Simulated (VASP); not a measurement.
# Sb (P1) in VASP: single point with PBEsol

Aim: the single point of Sb with PBEsol.

All numbers are computed with VASP 6.6.1; they aren't measurements. Logs are shortened: lines on timing, memory, paths and dates and some standing lists are left out, and cuts for length are marked.

### 1 The cell of the first run

The typed cell holds 32 atoms: a = 10.352 Å, b = 10.352 Å, c = 10.352 Å, α = 100.13°, β = 112.46°, γ = 116.24°.

### 2 Single point, PBEsol

File INCAR:

```
PREC = Accurate ; ENCUT = 520
EDIFF = 1E-6 ; ISMEAR = -1
SIGMA = 0.05 ; LREAL = Auto
LASPH = T ; NELM = 80
ALGO = Normal ; ISIF = 2
LWAVE = F ; LCHARG = F
GGA = PS ; NBANDS = 102
```

File KPOINTS:

```
Automatic mesh
0
Gamma
  2 2 2
  0.5 0.5 0.5
```

File POSCAR:

```
Sb
1.0
    6.6450213104     -5.7547572634      5.4677412939
   -6.6450213104      5.7547572634      5.4677412939
   -6.6450213103     -5.7547572635     -5.4677412939
Sb
32
Direct
    0.2130099264      0.7533873079      0.7135895526
    0.9632694809      0.8779761259      0.5898550175
    0.7019843628      0.2397572089      0.7036320983
    0.4645834993      0.3795941882      0.5941514104
    0.2071472693      0.4986950578      0.4597950239
    0.7072202079      0.0020102992      0.4546131202
    0.9556363225      0.6222893746      0.3236953611
    0.4508653846      0.1165223905      0.3320465380
    0.2084461652      0.2460741198      0.2071954890
    0.7089491126      0.7550574239      0.2151453280
    0.9546626057      0.3756280185      0.0854012569
    0.4529263198      0.8748940157      0.0800672629
    0.2142108531      0.0006522447      0.9645289615
    0.7092584705      0.5036409654      0.9642280143
    0.9540816267      0.1265123162      0.8346099200
    0.4599744880      0.6229506736      0.8398130740
    0.5378317719      0.8761898043      0.6620578714
    0.2958734641      0.0036650962      0.5404138924
    0.0455052310      0.3783293327      0.6677927044
    0.7917293986      0.5024349459      0.5410946986
    0.5499282458      0.6287726549      0.4179622746
    0.0382255985      0.1232603902      0.4182100956
    0.2924971569      0.7518996638      0.2865460414
    0.7968789086      0.2511724911      0.2934474823
    0.5461865608      0.3798025917      0.1740757428
    0.0418662367      0.8733051815      0.1656937491
    0.2880420840      0.4939256473      0.0398537976
    0.7951530167      0.0036522255      0.0470136377
    0.5378176232      0.1264006192      0.9138533160
    0.0366857159      0.6272041848      0.9110058354
    0.2971337667      0.2557691376      0.7982084021
    0.7948768880      0.7500761531      0.7926740324
```

Potentials or basis: VASP PAW PBE potentials, release 64 (Sb).

Run with:

```
$ cat potpaw_PBE.64/Sb/POTCAR > POTCAR
$ mpirun -np 1 vasp_std > vasp.out
```

OUTCAR:

```text
PREC = Accurate
   ENCUT = 520
   EDIFF = 1E-6
   ISMEAR = -1
   LREAL = Auto
   LASPH = T
   NELM = 80
   ISIF = 2
   GGA = PS

 ion  position               nearest neighbor table
   1  0.213  0.753  0.714-  12 3.24  29 3.30  30 3.30  13 3.30   2 3.31  17 3.32  19 3.33   5 3.34
                            16 3.34  20 3.37  18 3.39   7 3.45
   2  0.963  0.878  0.590-  32 3.31  21 3.31   1 3.31  20 3.32  13 3.33  10 3.33  22 3.33  15 3.34
                            31 3.36  18 3.38   6 3.38   7 3.42
   3  0.702  0.240  0.704-  17 3.23  18 3.25  15 3.25   6 3.27   8 3.30  29 3.31   4 3.32  11 3.37
                            19 3.40  20 3.41  30 3.42  14 3.44
   4  0.465  0.380  0.594-  14 3.27  16 3.28  32 3.30  31 3.30  18 3.32   3 3.32   5 3.35  20 3.35
                             8 3.40  21 3.41  22 3.41   9 3.42
   5  0.207  0.499  0.460-  24 3.29  19 3.29  11 3.33   1 3.34  22 3.34   7 3.34  17 3.35   4 3.35
                             9 3.37  16 3.37  23 3.42  21 3.43
   6  0.707  0.002  0.455-  10 3.24   3 3.27   8 3.29  22 3.29  24 3.30  12 3.32  23 3.32  21 3.34
                            17 3.35  15 3.36  19 3.36   2 3.38
   7  0.956  0.622  0.324-  14 3.20  11 3.22  26 3.28  25 3.30  10 3.34  24 3.34  23 3.34   5 3.34
                            20 3.39  18 3.40   2 3.42   1 3.45
   8  0.451  0.117  0.332-  18 3.24  23 3.24  13 3.25  26 3.27   6 3.29  12 3.29   9 3.30   3 3.30
                            25 3.39   4 3.40  20 3.43  24 3.44
   9  0.208  0.246  0.207-  13 3.28   8 3.30  28 3.31  26 3.32  15 3.32  27 3.32  25 3.33   5 3.37
                            22 3.38  11 3.39  21 3.41   4 3.42
  10  0.709  0.755  0.215-   6 3.24  21 3.25  22 3.28  16 3.31   2 3.33   7 3.34  14 3.34  28 3.34
                            25 3.35  12 3.35  27 3.38  26 3.39
  11  0.955  0.376  0.085-   7 3.22  24 3.28  14 3.30  15 3.32  28 3.32   5 3.33  29 3.33  23 3.36
                             3 3.37  27 3.37   9 3.39  30 3.41
[... 25 lines left out ...]
                            20 3.35  29 3.38  12 3.38   8 3.44
  25  0.546  0.380  0.174-  21 3.25  20 3.25   7 3.30  27 3.32   9 3.33  14 3.33  31 3.33  10 3.35
                            24 3.35  29 3.36  13 3.36   8 3.39
  26  0.042  0.873  0.166-   8 3.27   7 3.28  23 3.29  30 3.29  14 3.30  32 3.30  13 3.31  18 3.32
                             9 3.32  28 3.33  22 3.36  10 3.39
  27  0.288  0.494  0.040-  31 3.25  15 3.29  19 3.30  16 3.31  25 3.32   9 3.32  23 3.33  21 3.35
                            11 3.37  10 3.38  12 3.40  30 3.41
  28  0.795  0.004  0.047-  24 3.27  22 3.29   9 3.31  11 3.32  15 3.33  26 3.33  10 3.34  12 3.37
                            32 3.37  29 3.38  16 3.38  17 3.41
  29  0.538  0.126  0.914-  31 3.27   1 3.30  18 3.30  13 3.30   3 3.31  14 3.33  11 3.33  17 3.34
                            12 3.35  25 3.36  24 3.38  28 3.38
  30  0.037  0.627  0.911-  32 3.23  20 3.27  13 3.29  26 3.29   1 3.30  19 3.33  12 3.33  23 3.34
                            14 3.36  27 3.41  11 3.41   3 3.42
  31  0.297  0.256  0.798-  27 3.25  29 3.27  16 3.27   4 3.30  14 3.30  19 3.33  25 3.33   2 3.36
                            22 3.37  13 3.38  18 3.38  15 3.40
  32  0.795  0.750  0.793-  30 3.23  20 3.30   4 3.30  26 3.30   2 3.31  21 3.32  14 3.35  13 3.36
                            15 3.36  28 3.37  16 3.39  17 3.40

  LATTYP: Found a body centered orthorhombic cell.
 ALAT       =    10.9354825878
 B/A-ratio  =     1.0524926024
 C/A-ratio  =     1.2153137746

  Lattice vectors:

 A1 = (   6.6450213104,  -5.7547572634,  -5.4677412939)
 A2 = (   6.6450213103,   5.7547572635,   5.4677412939)
 A3 = (  -6.6450213103,  -5.7547572635,   5.4677412939)

Analysis of symmetry for initial positions (statically):
=====================================================================
 Subroutine PRICEL returns:
 Original cell was already a primitive cell.

 Routine SETGRP: Setting up the symmetry group for a
 body centered orthorhombic supercell.

 Subroutine GETGRP returns: Found  1 space group operations
 (whereof  1 operations were pure point group operations)
 out of a pool of  8 trial point group operations.

The static configuration has the point symmetry C_1 .

Analysis of symmetry for dynamics (positions and initial velocities):
=====================================================================
 Subroutine PRICEL returns:
 Original cell was already a primitive cell.

 Routine SETGRP: Setting up the symmetry group for a
 body centered orthorhombic supercell.

 Subroutine GETGRP returns: Found  1 space group operations
 (whereof  1 operations were pure point group operations)
 out of a pool of  8 trial point group operations.

The dynamic configuration has the point symmetry C_1 .

 Subroutine INISYM returns: Found  1 space group operations
 (whereof  1 operations are pure point group operations),
 and found     1 'primitive' translations

----------------------------------------------------------------------------------------

                                     Primitive cell

  volume of cell :     836.3563

  direct lattice vectors                    reciprocal lattice vectors
     6.645021310 -5.754757263  5.467741294     0.000000000 -0.086884638  0.091445438
    -6.645021310  5.754757263  5.467741294    -0.075244303 -0.000000000  0.091445438
    -6.645021310 -5.754757264 -5.467741294    -0.075244303 -0.086884638  0.000000000

  length of vectors
    10.352281596 10.352281596 10.352281596     0.126139639  0.118422859  0.114937572

  position of ions in fractional coordinates (direct lattice)
     0.213009926  0.753387308  0.713589553
     0.963269481  0.877976126  0.589855017
     0.701984363  0.239757209  0.703632098
     0.464583499  0.379594188  0.594151410
     0.207147269  0.498695058  0.459795024
     0.707220208  0.002010299  0.454613120
[... 24 lines left out ...]
     0.297133767  0.255769138  0.798208402
     0.794876888  0.750076153  0.792674032

  ion indices of the primitive-cell ions
   primitive index   ion index
                 1           1
                 2           2
                 3           3
                 4           4
                 5           5
                 6           6
[... 24 lines left out ...]
                31          31
                32          32

----------------------------------------------------------------------------------------

 KPOINTS: Automatic mesh

Automatic generation of k-mesh.
 Grid dimensions read from file:
 generate k-points for:    2    2    2

 Generating k-lattice:

  Cartesian coordinates                     Fractional coordinates (reciprocal lattice)
     0.000000000 -0.043442319  0.045722719     0.500000000  0.000000000  0.000000000
    -0.037622152 -0.000000000  0.045722719    -0.000000000  0.500000000  0.000000000
    -0.037622152 -0.043442319  0.000000000     0.000000000 -0.000000000  0.500000000

  Length of vectors
     0.063069819  0.059211429  0.057468786

  Shift w.r.t. Gamma in fractional coordinates (k-lattice)
     0.500000000  0.500000000  0.500000000

 Subroutine IBZKPT returns following result:
 ===========================================

 Found      4 irreducible k-points:

 Following reciprocal coordinates:
            Coordinates               Weight
  0.250000  0.250000  0.250000      2.000000
 -0.250000  0.250000  0.250000      2.000000
  0.250000 -0.250000  0.250000      2.000000
 -0.250000 -0.250000  0.250000      2.000000
   k-points           NKPTS =      4   k-points in BZ     NKDIM =      4   number of bands    NBANDS=    102
   number of dos      NEDOS =    301   number of ions     NIONS =     32
   total plane-waves  NPLWV = 512000
   dimension x,y,z NGX =    80 NGY =   80 NGZ =   80
   dimension x,y,z NGXF=   160 NGYF=  160 NGZF=  160
   ions per type =              32
   NGX,Y,Z   is equivalent  to a cutoff of  12.85, 12.85, 12.85 a.u.
   NGXF,Y,Z  is equivalent  to a cutoff of  25.69, 25.69, 25.69 a.u.
 SYSTEM =  unknown system
   PREC   = accura    normal or accurate (medium, high low for compatibility)
   ISTART =      0    job   : 0-new  1-cont  2-samecut
   ICHARG =      2    charge: 1-file 2-atom 10-const
   ISPIN  =      1    spin polarized calculation?
   LNONCOLLINEAR =      F non collinear calculations
   LSORBIT =      F    spin-orbit coupling
   LASPH  =      T    aspherical Exc in radial PAW
   ENCUT  =  520.0 eV  38.22 Ry    6.18 a.u.  19.25 19.25 19.25*2*pi/ulx,y,z
   NELM   =     80;   NELMIN=  2; NELMDL= -5     # of ELM steps
   EDIFF  = 0.1E-05   stopping-criterion for ELM
   LREAL  =      T    real-space projection
   EDIFFG = 0.1E-04   stopping-criterion for IOM
   NSW    =      0    number of steps for IOM
   IBRION =     -1    ionic relax: 0-MD 1-quasi-New 2-CG
   NFREE  =      0    steps in history (QN), initial steepest desc. (CG)
   ISIF   =      2    stress and relaxation
   ISYM   =      2    0-nonsym 1-usesym 2-fastsym
   POTIM  = 0.5000    time-step for ionic-motion
   TEBEG  =    0.0;   TEEND  =   0.0 temperature during run
   PSTRESS=    0.0 pullay stress
   NELECT =     160.0000    total number of electrons
   NUPDOWN=      -1.0000    fix difference up-down
   EMIN   =  10.00;   EMAX   =-10.00  energy-range for DOS
   EFERMI =   0.00;   METHOD = LEGACY
   ISMEAR =    -1;   SIGMA  =   0.05  broadening in eV -4-tet -1-fermi 0-gaus
   EFERMI_NEDOS =   21; number of points for ismear=-14 and -15
   IALGO  =     38    algorithm
   IMIX   =      4    mixing-type and parameters
     AMIX     =   0.40;   BMIX     =  1.00
     AMIX_MAG =   1.60;   BMIX_MAG =  1.00
  volume/ion in A,a.u.               =      26.14       176.38
  Fermi-wavevector in a.u.,A,eV,Ry     =   0.943303  1.782583 12.106734  0.889820
  Thomas-Fermi vector in A             =   2.070997
   LORBIT       =      0    0 simple, 1 ext, 2 COOP (PROOUT), +10 PAW based schemes
   GGA     = PS    functional components
   LHFCALC =     F    Hartree Fock is set to
   AEXX    =    0.0000 exact exchange contribution
   IVDW    =     0    specifies the selected vdW correction
   LEPSILON=     F    determine dielectric tensor
   LRPA    =     F    only Hartree local field effects (RPA)
 non-spin polarized calculation
  energy-cutoff  :      520.00
  volume of cell :      836.36
 maximum number of plane-waves:     22531
 NGX is ok and might be reduce to    80

 number of electron     159.9999998 magnetization

 Free energy of the ion-electron system (eV)
  ---------------------------------------------------
  ext. energy  EPLUGINS =         0.00000000
  ---------------------------------------------------
  free energy    TOTEN  =      -138.92451567 eV

  energy without entropy =     -138.78659055  energy(sigma->0) =     -138.85555311

 E-fermi :   8.7074     XC(G=0): -10.4585

 val. band max:        8.7031583874   @ k =  -0.2500   0.2500   0.2500
 cond. band min:       8.7642843122   @ k =  -0.2500  -0.2500   0.2500
 fundamental gap:      0.0611259247
 Fermi energy:         8.7074325893

 k-point     1 :       0.2500    0.2500    0.2500
  band No.  band energies     occupation
      1      -3.6707      2.00000
      2      -3.6375      2.00000
      3      -3.5960      2.00000
      4      -3.5427      2.00000
      5      -2.0487      2.00000
      6      -1.9999      2.00000
[... 369 lines left out ...]
     91       9.5402      0.00000
     92       9.5590      0.00000
 [bands above 92 left out]

------------------------ aborting loop because EDIFF is reached ----------------------------------------

  FORCE on cell =-STRESS in cart. coord.  units (eV):
  Direction    XX          YY          ZZ          XY          YZ          ZX
  --------------------------------------------------------------------------------------
  -------------------------------------------------------------------------------------
  Total       16.2125059    -10.5089207     -0.5041197      0.3308414      0.1030149      0.0857372
  in kB       31.0577073    -20.1315567     -0.9657237      0.6337808      0.1973420      0.1642436
  external PRESSURE =       3.3201423 kB  Pullay stress =       0.0000000 kB

 VOLUME and BASIS-vectors are now :
 -----------------------------------------------------------------------------
  energy-cutoff  :      520.00
  volume of cell :      836.36
      direct lattice vectors                 reciprocal lattice vectors
     6.645021310 -5.754757263  5.467741294     0.000000000 -0.086884638  0.091445438
    -6.645021310  5.754757263  5.467741294    -0.075244303 -0.000000000  0.091445438
    -6.645021310 -5.754757264 -5.467741294    -0.075244303 -0.086884638  0.000000000

 POSITION                                       TOTAL-FORCE (eV/Angst)
 -----------------------------------------------------------------------------------
     -8.33264     -0.99679      1.38229         0.108649      0.050736      0.022153
     -3.35282     -3.88532      6.84228         0.043499     -0.034323      0.011442
     -1.60414     -6.70924      1.30192        -0.114924     -0.050286      0.089469
     -3.38339     -3.90829      1.36708         0.054434      0.119044      0.054224
     -4.99269     -0.96822      1.34532         0.085659      0.030972      0.014587
      1.66522     -6.67450      1.39218        -0.005784      0.033113     -0.009109
[... 24 lines left out ...]
     -5.02924     -4.83154     -1.34127         0.046725      0.073426     -0.093868
     -4.96963     -4.81946      4.11327        -0.075053      0.074497     -0.051597
 -----------------------------------------------------------------------------------
    total drift:                                0.002255     -0.009714     -0.016367

  FREE ENERGIE OF THE ION-ELECTRON SYSTEM (eV)
  ---------------------------------------------------
  free  energy   TOTEN  =      -138.9245156733 eV

  energy  without entropy=     -138.7865905538  energy(sigma->0) =     -138.85555311
```

Run time: 18 min. Hardware: 1 thread of Intel Xeon 8481C, shared host; peak memory 0.99 GiB.

What came out:

* Free energy: -138.9245 eV
* Pressure: 0.3 GPa
* Largest force: 0.158 eV/Å

Forces in eV/Å, atoms in the order of the input:
```
Sb   0.109  0.051  0.022
Sb   0.043 -0.034  0.011
Sb  -0.115 -0.050  0.089
Sb   0.054  0.119  0.054
Sb   0.086  0.031  0.015
Sb  -0.006  0.033 -0.009
Sb  -0.129 -0.001  0.066
Sb  -0.088  0.036  0.085
Sb  -0.095  0.083  0.094
Sb   0.056  0.047  0.016
Sb   0.110 -0.036  0.041
Sb   0.110 -0.024  0.054
Sb  -0.069  0.107  0.026
Sb   0.059  0.059  0.028
Sb   0.002 -0.017  0.057
Sb  -0.048  0.014  0.102
Sb   0.052 -0.055 -0.088
Sb   0.017  0.058 -0.085
Sb   0.031 -0.025  0.011
Sb   0.042  0.028 -0.029
Sb  -0.086 -0.041 -0.098
Sb  -0.008 -0.080  0.044
Sb  -0.025 -0.114 -0.085
Sb  -0.026 -0.019 -0.046
Sb   0.022 -0.077 -0.021
Sb  -0.039 -0.059 -0.069
Sb  -0.049 -0.047 -0.065
Sb   0.019  0.003 -0.007
Sb   0.004 -0.077  0.028
Sb  -0.005 -0.061 -0.098
Sb   0.047  0.073 -0.094
Sb  -0.075  0.074 -0.052
```

Levels at points of the mesh, in eV from the Fermi level:
```
           k point  band 76  band 77  band 78  band 79  band 80  band 81  band 82  band 83  band 84  band 85
(0.25, 0.25, 0.25)    -0.29    -0.25    -0.21    -0.19    -0.14     0.23     0.28     0.33     0.37     0.69
```

Caveat: the stress differs along the axes, from -2 to 3 GPa; the atoms stand as in a frame of molecular dynamics; the PAW data sets were made with another functional, which shifts forces and pressure a little; spin-orbit coupling is left out, which moves the levels of the heavy elements.
